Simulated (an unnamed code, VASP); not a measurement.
**Si26SnC27 in VASP and in the unnamed code**

```
Sn Si C
1.0
     0.00000    6.53700    6.53700
     6.53700    0.00000    6.53700
     6.53700    6.53700    0.00000
Sn Si C
1 26 27
Cartesian
  0.0000 0.0000 0.0000
  2.1790 2.1790 0.0000
  4.3580 4.3580 0.0000
  2.1790 0.0000 2.1790
  4.3580 2.1790 2.1790
  6.5370 4.3580 2.1790
  4.3580 0.0000 4.3580
  6.5370 2.1790 4.3580
  8.7160 4.3580 4.3580
  0.0000 2.1790 2.1790
  2.1790 4.3580 2.1790
  4.3580 6.5370 2.1790
  2.1790 2.1790 4.3580
  4.3580 4.3580 4.3580
  6.5370 6.5370 4.3580
  4.3580 2.1790 6.5370
  6.5370 4.3580 6.5370
  8.7160 6.5370 6.5370
  0.0000 4.3580 4.3580
  2.1790 6.5370 4.3580
  4.3580 8.7160 4.3580
  2.1790 4.3580 6.5370
  4.3580 6.5370 6.5370
  6.5370 8.7160 6.5370
  4.3580 4.3580 8.7160
  6.5370 6.5370 8.7160
  8.7160 8.7160 8.7160
  1.0895 1.0895 1.0895
  3.2685 3.2685 1.0895
  5.4475 5.4475 1.0895
  3.2685 1.0895 3.2685
  5.4475 3.2685 3.2685
  7.6265 5.4475 3.2685
  5.4475 1.0895 5.4475
  7.6265 3.2685 5.4475
  9.8055 5.4475 5.4475
  1.0895 3.2685 3.2685
  3.2685 5.4475 3.2685
  5.4475 7.6265 3.2685
  3.2685 3.2685 5.4475
  5.4475 5.4475 5.4475
  7.6265 7.6265 5.4475
  5.4475 3.2685 7.6265
  7.6265 5.4475 7.6265
  9.8055 7.6265 7.6265
  1.0895 5.4475 5.4475
  3.2685 7.6265 5.4475
  5.4475 9.8055 5.4475
  3.2685 5.4475 7.6265
  5.4475 7.6265 7.6265
  7.6265 9.8055 7.6265
  5.4475 5.4475 9.8055
  7.6265 7.6265 9.8055
  9.8055 9.8055 9.8055
```

Alike in both runs: task relaxation of the atoms; functional PBE; k mesh 3 × 3 × 3; occupations fermi-dirac, width 0.01 eV; no spin polarisation.

|  | VASP | unnamed code |
| --- | --- | --- |
| version | VASP 6.6.1 | unnamed code |
| potentials or method | VASP PAW PBE potentials, release 64 (Sn_d, Si, C) | plane-wave PAW, scalar-relativistic |
| plane-wave cutoff (eV) | 520 | 420 |
| valence electrons in the cell | 226 | 226 |

|  | VASP | unnamed code | unnamed code less VASP |
| --- | --- | --- | --- |
| gap on the k mesh at the Fermi level, each at its own relaxed structure (eV) | 1.46 | 1.46 | +0.003 |

The unnamed code's warnings: stress scf threshold loose.

Run times:

- unnamed code: 78 s of wall time on 1 thread of an Intel Xeon 6975P-C (Granite Rapids), started by `dft run input.yaml --threads 1 --pin off --max-ram 3072MiB --backend cpu --events-out ev --progress --plain --runs-dir out`.

Each run was timed once on a host shared with other jobs, which can slow it. The unnamed code's time covers its whole relaxation, of 4 steps. The unnamed code was a development build.
